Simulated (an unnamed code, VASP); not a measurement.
## Two plane-wave programs on OsIBr

```
CELL_PARAMETERS angstrom
3.75332 0.00000 0.00000
-1.87666 3.25047 0.00000
0.00000 0.00000 30.91191
ATOMIC_POSITIONS crystal
Os 0.33333 0.66667 0.28452
Br 0.66667 0.33333 0.34688
I 0.66667 0.33333 0.24206
```

Alike in both runs: task single point; functional r2SCAN; k mesh 12 × 12 × 1; no spin polarisation.

|  | VASP | unnamed code |
| --- | --- | --- |
| version | VASP 6.6.1 | unnamed code |
| potentials or method | VASP PAW PBE potentials, release 64 (Os, Br, I) | plane waves, PAW |
| plane-wave cutoff (eV) | 520 | 500 |
| occupations | gaussian, width 0.01 eV | fixed |
| valence electrons in the cell | 22 | 40 |

VASP gave:

```
gap on the k mesh at the Fermi level (eV) : 0.86
rms of the force components (eV/Å)        : 0.004
```

Task: Which values does the unnamed code return?

Result: gap on the k mesh at the Fermi level (eV): 0.87; rms of the force components (eV/Å): 0.002.

VASP's potentials were made for PBE, not for r2SCAN. Atom by atom the forces differ by 0.005 eV/Å (rms over components). VASP's potentials hold 22 valence electrons a cell and the unnamed code's 40, so a difference there can come from the potentials and not from the codes.

Neither program's run includes spin-orbit coupling.

How long it took:

- unnamed code: 30 s of wall time on 2 threads of an Arm Neoverse V1, started by `dft run input.yaml --threads 2 --pin off --max-ram 2764MiB --backend cpu --events-out ev --progress --plain --runs-dir out`.

Each run was timed once on a shared host, so it is rough. A time includes anything else that the run computed. The unnamed code was a development build. These times show the scale of the cost.
